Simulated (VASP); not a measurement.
# PaGeRu (P-6m2) in VASP: notebook

The runs below take PaGeRu through relaxation of shape and atoms at fixed volume, single point, with PBEsol.

Program: VASP 6.6.1. These are calculated values, not measurements. Logs are shortened: lines on timing, memory, paths and dates and some standing lists are left out, and cuts for length are marked.

### Step 1. The cell of the first run

Symmetry: P-6m2, No. 187, hexagonal system. Conventional cell: a = 4.409 Å, b = 4.409 Å, c = 3.243 Å, α = 90.00°, β = 90.00°, γ = 120.00°. Pa (site symmetry -6m2) has 6 Ru at 3.02 Å and 6 Ge at 3.02 Å and 2 Pa at 3.24 Å within 4.0 Å. Within 3.4 Å of Ru (site symmetry -6m2) lie 3 Ge at 2.55 Å and 6 Pa at 3.02 Å and 2 Ru at 3.24 Å. Ge (site symmetry -6m2) has 3 Ru at 2.55 Å and 6 Pa at 3.02 Å and 2 Ge at 3.24 Å within 3.4 Å.

### Step 2. Relaxation of shape and atoms at fixed volume, PBEsol, collinear spin

INCAR

```
PREC     = Accurate       # precision mode
ENCUT    = 600            # plane-wave cutoff, eV
EDIFF    = 1E-7           # SCF threshold, eV
ISMEAR   = 0              # smearing method
SIGMA    = 0.05           # smearing width, eV
LREAL    = False          # projectors in reciprocal space
LASPH    = True           # aspherical terms in the spheres
NELM     = 150            # most SCF steps
ALGO     = Normal         # electronic algorithm
ISIF     = 4              # what is computed and relaxed
LWAVE    = False          # write WAVECAR
LCHARG   = False          # write CHGCAR
ISPIN    = 2              # spin polarisation
MAGMOM   = 0.05 0 0       # initial moments
LORBIT   = 11             # projections on sites
LMAXMIX  = 6              # l up to which the mixer works
GGA      = PS             # functional
IBRION   = 2              # ionic algorithm
NSW      = 60             # ionic steps
EDIFFG   = -0.01          # ionic threshold
```

KPOINTS

```
Automatic mesh
0
Gamma
  8 8 10
```

POSCAR

```
PaGeRu
1.0
    4.4090248821      0.0000000000      0.0000000000
   -2.2045124410      3.8183275538      0.0000000000
    0.0000000000      0.0000000000      3.2431975744
Pa Ru Ge
1 1 1
Direct
    0.0000000000      0.0000000000      0.0000000000
    0.6666666667      0.3333333333      0.5000000000
    0.3333333333      0.6666666667      0.5000000000
```

Potentials or basis: VASP PAW PBE potentials, release 64 (Pa, Ru_pv, Ge_d).

Started as:

```sh
cat potpaw_PBE.64/Pa/POTCAR potpaw_PBE.64/Ru_pv/POTCAR potpaw_PBE.64/Ge_d/POTCAR > POTCAR
mpirun -np 1 vasp_std > vasp.out
```

OUTCAR:

```text
PREC = Accurate
   ENCUT = 600
   EDIFF = 1E-7
   ISMEAR = 0
   LREAL = False
   LASPH = True
   NELM = 150
   ISIF = 4
   ISPIN = 2
   LORBIT = 11
   GGA = PS
   IBRION = 2
   NSW = 60
   EDIFFG = -0.01

 ion  position               nearest neighbor table
   1  0.000  0.000  0.000-   2 3.02   3 3.02   2 3.02   3 3.02   3 3.02   3 3.02   2 3.02   2 3.02
                             2 3.02   2 3.02   3 3.02   3 3.02
   2  0.667  0.333  0.500-   3 2.55   3 2.55   3 2.55   1 3.02   1 3.02   1 3.02   1 3.02   1 3.02
                             1 3.02
   3  0.333  0.667  0.500-   2 2.55   2 2.55   2 2.55   1 3.02   1 3.02   1 3.02   1 3.02   1 3.02
                             1 3.02

  LATTYP: Found a hexagonal cell.
 ALAT       =     4.4090248821
 C/A-ratio  =     0.7355815994

  Lattice vectors:

 A1 = (   4.4090248821,   0.0000000000,   0.0000000000)
 A2 = (  -2.2045124410,   3.8183275538,   0.0000000000)
 A3 = (   0.0000000000,   0.0000000000,   3.2431975744)

Analysis of symmetry for initial positions (statically):
=====================================================================
 Subroutine PRICEL returns:
 Original cell was already a primitive cell.

 Routine SETGRP: Setting up the symmetry group for a
 hexagonal supercell.

 Subroutine GETGRP returns: Found 12 space group operations
 (whereof 12 operations were pure point group operations)
 out of a pool of 24 trial point group operations.

The static configuration has the point symmetry D_3h.

Analysis of symmetry for dynamics (positions and initial velocities):
=====================================================================
 Subroutine PRICEL returns:
 Original cell was already a primitive cell.

 Routine SETGRP: Setting up the symmetry group for a
 hexagonal supercell.

 Subroutine GETGRP returns: Found 12 space group operations
 (whereof 12 operations were pure point group operations)
 out of a pool of 24 trial point group operations.

The dynamic configuration has the point symmetry D_3h.

Analysis of structural, dynamic, and magnetic symmetry:
=====================================================================
 Subroutine PRICEL returns:
 Original cell was already a primitive cell.

 Routine SETGRP: Setting up the symmetry group for a
 hexagonal supercell.

 Subroutine GETGRP returns: Found 12 space group operations
 (whereof 12 operations were pure point group operations)
 out of a pool of 24 trial point group operations.

The overall configuration has the point symmetry D_3h.

 Subroutine INISYM returns: Found 12 space group operations
 (whereof 12 operations are pure point group operations),
 and found     1 'primitive' translations

----------------------------------------------------------------------------------------

                                     Primitive cell

  volume of cell :      54.5996

  direct lattice vectors                    reciprocal lattice vectors
     4.409024882  0.000000000  0.000000000     0.226807520  0.130947383  0.000000000
    -2.204512441  3.818327554  0.000000000     0.000000000  0.261894766  0.000000000
     0.000000000  0.000000000  3.243197574     0.000000000  0.000000000  0.308337675

  length of vectors
     4.409024882  4.409024882  3.243197574     0.261894766  0.261894766  0.308337675

  position of ions in fractional coordinates (direct lattice)
     0.000000000  0.000000000  0.000000000
     0.666666667  0.333333333  0.500000000
     0.333333333  0.666666667  0.500000000

  ion indices of the primitive-cell ions
   primitive index   ion index
                 1           1
                 2           2
                 3           3

----------------------------------------------------------------------------------------

 KPOINTS: Automatic mesh

Automatic generation of k-mesh.
 Grid dimensions read from file:
 generate k-points for:    8    8   10

 Generating k-lattice:

  Cartesian coordinates                     Fractional coordinates (reciprocal lattice)
     0.028350940  0.016368423  0.000000000     0.125000000  0.000000000  0.000000000
     0.000000000  0.032736846  0.000000000     0.000000000  0.125000000  0.000000000
     0.000000000  0.000000000  0.030833768     0.000000000  0.000000000  0.100000000

  Length of vectors
     0.032736846  0.032736846  0.030833768

  Shift w.r.t. Gamma in fractional coordinates (k-lattice)
     0.000000000  0.000000000  0.000000000

 Subroutine IBZKPT returns following result:
 ===========================================

 Found     60 irreducible k-points:

 Following reciprocal coordinates:
            Coordinates               Weight
  0.000000  0.000000  0.000000      1.000000
  0.125000 -0.000000  0.000000      6.000000
  0.250000 -0.000000  0.000000      6.000000
  0.375000  0.000000  0.000000      6.000000
  0.500000 -0.000000  0.000000      3.000000
  0.125000  0.125000  0.000000      6.000000
[... 16 lines left out ...]
  0.250000 -0.000000  0.200000     12.000000
  0.375000  0.000000  0.200000     12.000000
 [... further k-points ...]
   k-points           NKPTS =     60   k-points in BZ     NKDIM =     60   number of bands    NBANDS=     24
   number of dos      NEDOS =    301   number of ions     NIONS =      3
   total plane-waves  NPLWV =  36288
   dimension x,y,z NGX =    36 NGY =   36 NGZ =   28
   dimension x,y,z NGXF=    72 NGYF=   72 NGZF=   56
   ions per type =               1   1   1
   NGX,Y,Z   is equivalent  to a cutoff of  13.57, 13.57, 14.35 a.u.
   NGXF,Y,Z  is equivalent  to a cutoff of  27.15, 27.15, 28.71 a.u.
 SYSTEM =  unknown system
   PREC   = accura    normal or accurate (medium, high low for compatibility)
   ISTART =      0    job   : 0-new  1-cont  2-samecut
   ICHARG =      2    charge: 1-file 2-atom 10-const
   ISPIN  =      2    spin polarized calculation?
   LNONCOLLINEAR =      F non collinear calculations
   LSORBIT =      F    spin-orbit coupling
   LASPH  =      T    aspherical Exc in radial PAW
   ENCUT  =  600.0 eV  44.10 Ry    6.64 a.u.   8.81  8.81  6.48*2*pi/ulx,y,z
   NELM   =    150;   NELMIN=  2; NELMDL= -5     # of ELM steps
   EDIFF  = 0.1E-06   stopping-criterion for ELM
   LREAL  =      F    real-space projection
   EDIFFG = -.1E-01   stopping-criterion for IOM
   NSW    =     60    number of steps for IOM
   IBRION =      2    ionic relax: 0-MD 1-quasi-New 2-CG
   NFREE  =      1    steps in history (QN), initial steepest desc. (CG)
   ISIF   =      4    stress and relaxation
   ISYM   =      2    0-nonsym 1-usesym 2-fastsym
   POTIM  = 0.5000    time-step for ionic-motion
   TEBEG  =    0.0;   TEEND  =   0.0 temperature during run
   PSTRESS=    0.0 pullay stress
   NELECT =      41.0000    total number of electrons
   NUPDOWN=      -1.0000    fix difference up-down
   EMIN   =  10.00;   EMAX   =-10.00  energy-range for DOS
[... 5 lines left out ...]
     AMIX     =   0.40;   BMIX     =  1.00
     AMIX_MAG =   1.60;   BMIX_MAG =  1.00
  volume/ion in A,a.u.               =      18.20       122.82
  Fermi-wavevector in a.u.,A,eV,Ry     =   1.488012  2.811935 30.125740  2.214179
  Thomas-Fermi vector in A             =   2.601100
   LORBIT       =     11    0 simple, 1 ext, 2 COOP (PROOUT), +10 PAW based schemes
   GGA     = PS    functional components
   LHFCALC =     F    Hartree Fock is set to
   AEXX    =    0.0000 exact exchange contribution
   IVDW    =     0    specifies the selected vdW correction
   LEPSILON=     F    determine dielectric tensor
   LRPA    =     F    only Hartree local field effects (RPA)
 conjugate gradient relaxation of ions
 spin polarized calculation
 Gauss-broadening in eV      SIGMA  =   0.05
  energy-cutoff  :      600.00
  volume of cell :       54.60
 maximum number of plane-waves:      1849
 NGX is ok and might be reduce to    36
   NGX = 17   NGY = 17   NGZ = 13

--------------------------------------- Ionic step        1  -------------------------------------------

 number of electron      40.9999998 magnetization      -0.0000154

 number of electron      40.9999998 magnetization       0.0000013

 Free energy of the ion-electron system (eV)
  ---------------------------------------------------
  ext. energy  EPLUGINS =         0.00000000
  ---------------------------------------------------
  free energy    TOTEN  =       -27.10551494 eV

  energy without entropy =      -27.10397288  energy(sigma->0) =      -27.10474391

------------------------ aborting loop because EDIFF is reached ----------------------------------------

  FORCE on cell =-STRESS in cart. coord.  units (eV):
  Direction    XX          YY          ZZ          XY          YZ          ZX
  --------------------------------------------------------------------------------------
  -------------------------------------------------------------------------------------
  Total       -0.1285790     -0.1285790      0.4173975     -0.0000000      0.0000000      0.0000000
  in kB       -3.7730411     -3.7730411     12.2481723     -0.0000000      0.0000000      0.0000000
  external PRESSURE =       1.5673634 kB  Pullay stress =       0.0000000 kB
[... 63 lines left out ...]
--------------------------------------- Ionic step        3  -------------------------------------------

 number of electron      40.9999993 magnetization       0.0000012

 number of electron      40.9999993 magnetization      -0.0000015

 Free energy of the ion-electron system (eV)
  ---------------------------------------------------
  ext. energy  EPLUGINS =         0.00000000
  ---------------------------------------------------
  free energy    TOTEN  =       -27.10724181 eV

  energy without entropy =      -27.10550883  energy(sigma->0) =      -27.10637532

 E-fermi :  11.1452     XC(G=0): -12.7419

 val. band max:       11.1150467940   @ k =   0.0000   0.0000   0.4000
 cond. band min:      11.1669470968   @ k =   0.0000   0.0000   0.5000
 fundamental gap:      0.0519003028
 Fermi energy:        11.1451991107

 spin component 1

 k-point     1 :       0.0000    0.0000    0.0000
  band No.  band energies     occupation
      1     -30.9927      1.00000
      2     -30.9927      1.00000
      3     -30.8966      1.00000
      4     -30.6997      1.00000
      5     -12.8258      1.00000
      6     -12.7788      1.00000
[... 637 lines left out ...]
     23      12.2486      0.00000
     24      12.5196      0.00000

 [... further k-points ...]

 spin component 2

 k-point     1 :       0.0000    0.0000    0.0000
  band No.  band energies     occupation
      1     -30.9927      1.00000
      2     -30.9927      1.00000
      3     -30.8966      1.00000
      4     -30.6997      1.00000
      5     -12.8258      1.00000
      6     -12.7788      1.00000
[... 669 lines left out ...]
  FREE ENERGIE OF THE ION-ELECTRON SYSTEM (eV)
  ---------------------------------------------------
  free  energy   TOTEN  =       -27.1072418136 eV

  energy  without entropy=      -27.1055088292  energy(sigma->0) =      -27.10637532

 reached required accuracy - stopping structural energy minimisation

 total charge

# of ion       s       p       d       f       tot
--------------------------------------------------
    1        2.191   5.935   1.402   1.318  10.845
    2        0.382   6.243   6.114   0.000  12.738
    3        1.144   1.320  10.067   0.000  12.531
--------------------------------------------------
tot          3.716  13.498  17.582   1.318  36.114

 magnetization (x)

# of ion       s       p       d       f       tot
--------------------------------------------------
    1       -0.000  -0.000  -0.000   0.000   0.000
    2        0.000  -0.000   0.000   0.000   0.000
    3       -0.000  -0.000   0.000   0.000  -0.000
--------------------------------------------------
tot         -0.000  -0.000   0.000   0.000   0.000
```

It took 14 min on 1 thread of AMD EPYC 7R43 (Zen 3), shared host; peak memory 0.33 GiB.

What came out:

```
Free energy                                           : -27.1072 eV
Energy gained by relaxing                             : 0.6 meV/atom
Ionic steps                                           : 3
Pressure after relaxing                               : 0.6 GPa
Net moment                                            : 0.00 μB per cell
Valence electrons inside the program's atomic spheres : Pa 10.85; Ru 12.74; Ge 12.53
```

The path:
```csv
step,energy change (eV),largest force (eV/Å),pressure (GPa),volume (Å³)
1,0.0000,0.0000,0.16,54.60
2,-0.0017,0.0000,0.56,54.60
3,-0.0017,0.0000,0.60,54.60
```

Final structure:
```cif
data_structure
_symmetry_space_group_name_H-M 'P 1'
_symmetry_Int_Tables_number 1
_cell_length_a 4.3949
_cell_length_b 4.3949
_cell_length_c 3.2640
_cell_angle_alpha 90.000
_cell_angle_beta 90.000
_cell_angle_gamma 120.000
_cell_volume 54.60
loop_
_atom_site_label
_atom_site_type_symbol
_atom_site_fract_x
_atom_site_fract_y
_atom_site_fract_z
_atom_site_occupancy
Pa1 Pa 0.00000 0.00000 0.00000 1
Ru1 Ru 0.66667 0.33333 0.50000 1
Ge1 Ge 0.33333 0.66667 0.50000 1
```

Caveat: the PAW data sets were made with another functional, which shifts forces and pressure a little; spin-orbit coupling is left out, which moves the levels of the heavy elements.

### Step 3. Single point, PBEsol, collinear spin

This run uses another cell than the first one, of 18.25 Å³/atom.

INCAR

```
SYSTEM = PaGeRu
PREC = Accurate
ENCUT = 520
EDIFF = 1E-6
ISMEAR = 0
SIGMA = 0.05
LREAL = .False.
LASPH = .True.
NELM = 150
ALGO = Normal
ISIF = 2
LWAVE = .False.
LCHARG = .False.
ISPIN = 2
MAGMOM = 0.05 0 0
LORBIT = 11
LMAXMIX = 6
GGA = PS
NBANDS = 32
```

KPOINTS

```
Automatic mesh
0
Gamma
  8 8 10
  0 0 0
```

POSCAR

```
PaGeRu
1.0
    4.3979010289      0.0000000000      0.0000000000
   -2.1989505144      3.8086940144      0.0000000000
    0.0000000000      0.0000000000      3.2685568623
Pa Ru Ge
1 1 1
Direct
    0.0000000000      0.0000000000      0.0000000000
    0.6666666667      0.3333333333      0.5000000000
    0.3333333333      0.6666666667      0.5000000000
```

Potentials or basis: VASP PAW PBE potentials, release 64 (Pa, Ru_pv, Ge_d).

Started as:

```sh
cat potpaw_PBE.64/Pa/POTCAR potpaw_PBE.64/Ru_pv/POTCAR potpaw_PBE.64/Ge_d/POTCAR > POTCAR
mpirun -np 1 vasp_std > vasp.out
```

Run time: 1.8 min. Hardware: 1 thread of Intel Xeon 6975P-C (Granite Rapids), shared host; peak memory 0.33 GiB.

It converged, with:

- Free energy: -27.1071 eV
- Pressure: 0.1 GPa
- Net moment: 0.00 μB per cell
- Valence electrons inside the program's atomic spheres: Pa 10.84; Ru 12.73; Ge 12.53

Levels at points of the mesh, in eV from the Fermi level:
Spin up:
| k point | band 18 | band 19 | band 20 | band 21 | band 22 | band 23 |
| --- | --- | --- | --- | --- | --- | --- |
| (0.00, 0.00, 0.00) | -1.46 | -1.20 | -0.43 | -0.43 | 1.09 | 1.29 |
| (0.50, 0.00, 0.00) | -1.57 | -1.48 | -0.33 | 0.42 | 1.06 | 1.19 |
| (0.00, 0.00, 0.50) | -2.96 | 0.02 | 0.02 | 0.21 | 0.56 | 1.36 |
| (0.50, 0.00, 0.50) | -1.98 | -0.95 | -0.86 | 0.46 | 0.68 | 1.26 |
Spin down:
```tsv
k point	band 18	band 19	band 20	band 21	band 22	band 23
(0.00, 0.00, 0.00)	-1.46	-1.20	-0.43	-0.43	1.09	1.29
(0.50, 0.00, 0.00)	-1.57	-1.48	-0.33	0.42	1.06	1.19
(0.00, 0.00, 0.50)	-2.96	0.02	0.02	0.21	0.56	1.36
(0.50, 0.00, 0.50)	-1.98	-0.95	-0.86	0.46	0.68	1.26
```

Caveat: the PAW data sets were made with another functional, which shifts forces and pressure a little; spin-orbit coupling is left out, which moves the levels of the heavy elements.

### Step 4. Single point, PBEsol, collinear spin

This run uses another cell than the first one, of 23.21 Å³/atom.

INCAR

```
SYSTEM = PaGeRu
PREC = Accurate ; ENCUT = 520
EDIFF = 1E-7 ; ISMEAR = 0
SIGMA = 0.05 ; LREAL = .False.
LASPH = .True. ; NELM = 150
ALGO = Normal ; ISIF = 2
LWAVE = .False. ; LCHARG = .False.
ISPIN = 2 ; MAGMOM = 2 0 0
LORBIT = 11 ; LMAXMIX = 6
GGA = PS ; NBANDS = 32
```

KPOINTS

```
regular mesh
0
Gamma
  6 6 4
  0 0 0
```

POSCAR

```
PaGeRu
1.0
    4.2104968259      0.0000000000      0.0000000000
   -2.1052484129      3.6463972137      0.0000000000
    0.0000000000      0.0000000000      4.5345240348
Pa Ru Ge
1 1 1
Direct
    0.0000000000      0.0000000000      0.0000000000
    0.6666666667      0.3333333333      0.5000000000
    0.3333333333      0.6666666667      0.5000000000
```

Started as:

```sh
cat potpaw_PBE.64/Pa/POTCAR potpaw_PBE.64/Ru_pv/POTCAR potpaw_PBE.64/Ge_d/POTCAR > POTCAR
mpirun -np 1 vasp_std > vasp.out
```

It took 61 s on 1 thread of Intel Xeon 6975P-C (Granite Rapids), shared host; peak memory 0.28 GiB.

The run converged. Its results:

```
Free energy                                           : -25.4294 eV
Pressure                                              : -16.3 GPa
Net moment                                            : 0.57 μB per cell
Site moments                                          : Pa +0.40; Ru +0.01; Ge +0.01 μB
Valence electrons inside the program's atomic spheres : Pa 10.25; Ru 12.66; Ge 12.46
```

Stress tensor (GPa, compression positive):
```
-11.90   0.00   0.00
  0.00 -11.90   0.00
  0.00   0.00 -24.95
```

Levels at points of the mesh, in eV from the Fermi level:
Spin up:
```
           k point  band 18  band 19  band 20  band 21  band 22  band 23
(0.00, 0.00, 0.00)    -1.70    -0.86    -0.39     0.31     0.31     0.77
(0.50, 0.00, 0.00)    -1.93    -1.50    -0.36     0.16     0.34     0.35
(0.00, 0.00, 0.50)    -1.90    -1.12    -0.12     0.21     0.21     0.63
(0.50, 0.00, 0.50)    -1.48    -1.00    -0.93    -0.42     0.03     0.36
```
Spin down:
```csv
k point,band 17,band 18,band 19,band 20,band 21,band 22,band 23,band 24
"(0.00, 0.00, 0.00)",-1.64,-1.64,-0.76,-0.15,0.50,0.50,0.93,0.93
"(0.50, 0.00, 0.00)",-2.07,-1.88,-1.48,-0.24,0.31,0.48,0.53,0.57
"(0.00, 0.00, 0.50)",-1.83,-1.83,-1.07,0.15,0.39,0.39,0.83,0.83
"(0.50, 0.00, 0.50)",-1.56,-1.43,-0.94,-0.92,-0.28,0.23,0.54,0.67
```

Caveat: the stress differs along the axes, from -25 to -12 GPa; a moment this small can come from the mesh or the smearing; the PAW data sets were made with another functional, which shifts forces and pressure a little; spin-orbit coupling is left out, which moves the levels of the heavy elements.

(Continued in part 2 of 2.)
